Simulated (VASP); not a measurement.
# Al (Pm-3m) in VASP: single point with PBEsol

Aim: the single point of Al with PBEsol.

Everything below comes from runs of VASP 6.6.1. Logs are shortened: lines on timing, memory, paths and dates and some standing lists are left out, and cuts for length are marked.

**1. The cell of the first run**

Symmetry: Pm-3m, No. 221, cubic system. The conventional cell has a = 4.082 Å, b = 4.082 Å, c = 4.082 Å, α = 90.00°, β = 90.00°, γ = 90.00°. Within 3.8 Å of Al (site symmetry 4/mmm) lie 8 Al at 2.89 Å.

**2. Single point, PBEsol**

Input file INCAR:

```
  PREC = Accurate
  ENCUT = 500
  EDIFF = 1E-6
  ISMEAR = -1
  SIGMA = 0.15
  LREAL = F
  LASPH = T
  NELM = 120
  ALGO = Normal
  ISIF = 2
  LWAVE = F
  LCHARG = T
  GGA = PS
  LELF = T
  LVHAR = T
  NBANDS = 12
  GGA_COMPAT = F
```

Input file KPOINTS:

```
Automatic mesh
0
Gamma
  6 6 6
```

Input file POSCAR:

```
Al
1.0
    4.0819600000      0.0000000000      0.0000000000
    0.0000000000      4.0819600000      0.0000000000
    0.0000000000      0.0000000000      4.0819600000
Al
3
Direct
    0.0000000000      0.5000000000      0.5000000000
    0.5000000000      0.0000000000      0.5000000000
    0.5000000000      0.5000000000      0.0000000000
```

Potentials or basis: VASP PAW PBE potentials, release 64 (Al).

The run is started by

```
$ cat potpaw_PBE.64/Al/POTCAR > POTCAR
$ mpirun -np 1 vasp_std > vasp.out
```

OUTCAR:

```text
PREC = Accurate
   ENCUT = 500
   EDIFF = 1E-6
   ISMEAR = -1
   LREAL = F
   LASPH = T
   NELM = 120
   ISIF = 2
   GGA = PS

 ion  position               nearest neighbor table
   1  0.000  0.500  0.500-   2 2.89   3 2.89   3 2.89   2 2.89   2 2.89   3 2.89   3 2.89   2 2.89

   2  0.500  0.000  0.500-   1 2.89   3 2.89   3 2.89   1 2.89   3 2.89   3 2.89   1 2.89   1 2.89

   3  0.500  0.500  0.000-   1 2.89   2 2.89   1 2.89   2 2.89   2 2.89   2 2.89   1 2.89   1 2.89

  LATTYP: Found a simple cubic cell.
 ALAT       =     4.0819600000

  Lattice vectors:

 A1 = (   4.0819600000,   0.0000000000,   0.0000000000)
 A2 = (   0.0000000000,   4.0819600000,   0.0000000000)
 A3 = (   0.0000000000,   0.0000000000,   4.0819600000)

Analysis of symmetry for initial positions (statically):
=====================================================================
 Subroutine PRICEL returns:
 Original cell was already a primitive cell.

 Routine SETGRP: Setting up the symmetry group for a
 simple cubic supercell.

 Subroutine GETGRP returns: Found 48 space group operations
 (whereof 48 operations were pure point group operations)
 out of a pool of 48 trial point group operations.

The static configuration has the point symmetry O_h .

Analysis of symmetry for dynamics (positions and initial velocities):
=====================================================================
 Subroutine PRICEL returns:
 Original cell was already a primitive cell.

 Routine SETGRP: Setting up the symmetry group for a
 simple cubic supercell.

 Subroutine GETGRP returns: Found 48 space group operations
 (whereof 48 operations were pure point group operations)
 out of a pool of 48 trial point group operations.

The dynamic configuration has the point symmetry O_h .

 Subroutine INISYM returns: Found 48 space group operations
 (whereof 48 operations are pure point group operations),
 and found     1 'primitive' translations

----------------------------------------------------------------------------------------

                                     Primitive cell

  volume of cell :      68.0152

  direct lattice vectors                    reciprocal lattice vectors
     4.081960000  0.000000000  0.000000000     0.244980353  0.000000000  0.000000000
     0.000000000  4.081960000  0.000000000     0.000000000  0.244980353  0.000000000
     0.000000000  0.000000000  4.081960000     0.000000000  0.000000000  0.244980353

  length of vectors
     4.081960000  4.081960000  4.081960000     0.244980353  0.244980353  0.244980353

  position of ions in fractional coordinates (direct lattice)
     0.000000000  0.500000000  0.500000000
[... 88 lines left out ...]
   EMIN   =  10.00;   EMAX   =-10.00  energy-range for DOS
   EFERMI =   0.00;   METHOD = LEGACY
   ISMEAR =    -1;   SIGMA  =   0.15  broadening in eV -4-tet -1-fermi 0-gaus
   EFERMI_NEDOS =   21; number of points for ismear=-14 and -15
   IALGO  =     38    algorithm
   IMIX   =      4    mixing-type and parameters
     AMIX     =   0.40;   BMIX     =  1.00
     AMIX_MAG =   1.60;   BMIX_MAG =  1.00
  volume/ion in A,a.u.               =      22.67       153.00
  Fermi-wavevector in a.u.,A,eV,Ry     =   0.834232  1.576470  9.468883  0.695943
  Thomas-Fermi vector in A             =   1.947589
   LORBIT       =      0    0 simple, 1 ext, 2 COOP (PROOUT), +10 PAW based schemes
   GGA     = PS    functional components
   LHFCALC =     F    Hartree Fock is set to
   AEXX    =    0.0000 exact exchange contribution
   IVDW    =     0    specifies the selected vdW correction
   LEPSILON=     F    determine dielectric tensor
   LRPA    =     F    only Hartree local field effects (RPA)
 non-spin polarized calculation
  energy-cutoff  :      500.00
  volume of cell :       68.02
 maximum number of plane-waves:      1755
 NGX is ok and might be reduce to    30
   NGX = 15   NGY = 15   NGZ = 15

 number of electron       9.0000000 magnetization

 Free energy of the ion-electron system (eV)
  ---------------------------------------------------
  ext. energy  EPLUGINS =         0.00000000
  ---------------------------------------------------
  free energy    TOTEN  =       -11.39037269 eV

  energy without entropy =      -11.29383282  energy(sigma->0) =      -11.34210275

 E-fermi :   4.6595     XC(G=0):  -9.0046

 val. band max:        4.6359722156   @ k =   0.5000   0.1667   0.0000
 cond. band min:       4.7055528093   @ k =   0.1667   0.0000   0.0000
 fundamental gap:      0.0695805937
 Fermi energy:         4.6595489435

 k-point     1 :       0.0000    0.0000    0.0000
  band No.  band energies     occupation
      1      -4.5227      2.00000
      2       3.5872      1.99843
      3       3.5872      1.99843
      4       3.5872      1.99843
      5       4.4684      1.56288
      6       4.4684      1.56288
      7       6.4435      0.00001
      8      11.1668      0.00000
      9      11.1668      0.00000
     10      11.1668      0.00000
     11      11.8130      0.00000
     12      11.8130      0.00000
[... 271 lines left out ...]
 k-point    20 :       0.5000    0.5000    0.5000
  band No.  band energies     occupation
      1       0.5471      2.00000
      2       1.2589      2.00000
      3       1.2589      2.00000
      4       1.2589      2.00000
      5       2.6887      2.00000
      6       2.6887      2.00000
      7       2.6887      2.00000
      8       6.4367      0.00001
      9      16.0389      0.00000
     10      16.0389      0.00000
     11      16.7554      0.00000
     12      16.7649      0.00000

------------------------ aborting loop because EDIFF is reached ----------------------------------------

  FORCE on cell =-STRESS in cart. coord.  units (eV):
  Direction    XX          YY          ZZ          XY          YZ          ZX
  --------------------------------------------------------------------------------------
  -------------------------------------------------------------------------------------
  Total       -3.0408030     -3.0408030     -3.0408030      0.0000000     -0.0000000      0.0000000
  in kB      -71.6296170    -71.6296170    -71.6296170      0.0000000     -0.0000000      0.0000000
  external PRESSURE =     -71.6296170 kB  Pullay stress =       0.0000000 kB

 VOLUME and BASIS-vectors are now :
 -----------------------------------------------------------------------------
  energy-cutoff  :      500.00
  volume of cell :       68.02
      direct lattice vectors                 reciprocal lattice vectors
     4.081960000  0.000000000  0.000000000     0.244980353  0.000000000  0.000000000
     0.000000000  4.081960000  0.000000000     0.000000000  0.244980353  0.000000000
     0.000000000  0.000000000  4.081960000     0.000000000  0.000000000  0.244980353

 POSITION                                       TOTAL-FORCE (eV/Angst)
 -----------------------------------------------------------------------------------
      0.00000      2.04098      2.04098         0.000000      0.000000      0.000000
      2.04098      0.00000      2.04098         0.000000      0.000000      0.000000
      2.04098      2.04098      0.00000         0.000000      0.000000      0.000000
 -----------------------------------------------------------------------------------
    total drift:                               -0.000000      0.000000     -0.000000

  FREE ENERGIE OF THE ION-ELECTRON SYSTEM (eV)
  ---------------------------------------------------
  free  energy   TOTEN  =       -11.3903726912 eV

  energy  without entropy=      -11.2938328178  energy(sigma->0) =      -11.34210275
```

OSZICAR:

```text
N       E                     dE             d eps       ncg     rms          rms(c)
DAV:   1     0.149407358234E+01    0.14941E+01   -0.30033E+03   480   0.528E+02
DAV:   2    -0.110707031480E+02   -0.12565E+02   -0.11927E+02   580   0.664E+01
DAV:   3    -0.114888923468E+02   -0.41819E+00   -0.41267E+00   612   0.104E+01
DAV:   4    -0.114932897606E+02   -0.43974E-02   -0.43959E-02   580   0.128E+00
DAV:   5    -0.114933872709E+02   -0.97510E-04   -0.97510E-04   600   0.200E-01    0.209E+00
DAV:   6    -0.114189740251E+02    0.74413E-01   -0.60366E-02   528   0.905E-01    0.118E+00
DAV:   7    -0.113907806296E+02    0.28193E-01   -0.69172E-02   556   0.101E+00    0.188E-01
DAV:   8    -0.113903627430E+02    0.41789E-03   -0.53977E-03   532   0.344E-01    0.642E-02
DAV:   9    -0.113903713178E+02   -0.85748E-05   -0.13844E-04   588   0.617E-02    0.393E-02
DAV:  10    -0.113903732474E+02   -0.19296E-05   -0.10970E-05   552   0.176E-02    0.440E-03
DAV:  11    -0.113903726912E+02    0.55615E-06   -0.32431E-07   376   0.323E-03
   1 F= -.11390373E+02 E0= -.11342103E+02  d E =-.965399E-01
```

Run time: 31 s. Hardware: 1 thread of Intel Xeon 8259CL, shared host; peak memory 0.16 GiB.

Results:

```
Free energy : -11.3904 eV
Pressure    : -7.2 GPa
```

Caveat: the PAW data sets were made with another functional, which shifts forces and pressure a little.
